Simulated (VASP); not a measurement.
Ga2AsN, 4 atoms in the cell. Symmetry: R3m, No. 160, trigonal system. The conventional cell has a = 3.655 Å, b = 3.655 Å, c = 18.401 Å, α = 90.00°, β = 90.00°, γ = 120.00°. Within 2.6 Å of Ga (site symmetry 3m) lie 1 N at 1.98 Å and 3 As at 2.39 Å. Ga (site symmetry 3m) has 3 N at 2.18 Å and 1 As at 2.51 Å within 2.9 Å. Within 3.2 Å of As (site symmetry 3m) lie 4 Ga at 2.39 to 2.51 Å. N (site symmetry 3m) has 4 Ga at 1.98 to 2.18 Å within 2.6 Å. 

```yaml
Program: VASP 6.6.1
Task: relaxation of shape and atoms at fixed volume
Functional: PBE
Potentials_or_basis: VASP PAW PBE potentials, release 64 (Ga_d, As, N)
Cutoff: 600 eV
k_mesh: 12 × 12 × 12
Occupations: fermi-dirac, width 0.15 eV
Spin: no spin polarisation
Dipole_correction: no
Further_INCAR_settings: ALGO = Normal; EDIFF = 1e-07; IBRION = 2; EDIFFG = -0.001; NSW = 80; ISIF = 4
```

Potentials or basis: VASP PAW PBE potentials, release 64 (Ga_d, As, N).

Command:

```console
$ cat potpaw_PBE.64/Ga_d/POTCAR potpaw_PBE.64/As/POTCAR potpaw_PBE.64/N/POTCAR > POTCAR
$ mpirun -np 1 vasp_std > vasp.out
```

Hardware: 1 thread of Intel(R) Xeon(R) 6975P-C (Granite Rapids), on a shared host.

How long does it take, and how much memory?

Run time: 34 min on 1 thread of Intel(R) Xeon(R) 6975P-C (Granite Rapids) (shared host), peak memory 0.67 GiB. Counts: scf iterations 47, k points 189, ion steps 7.
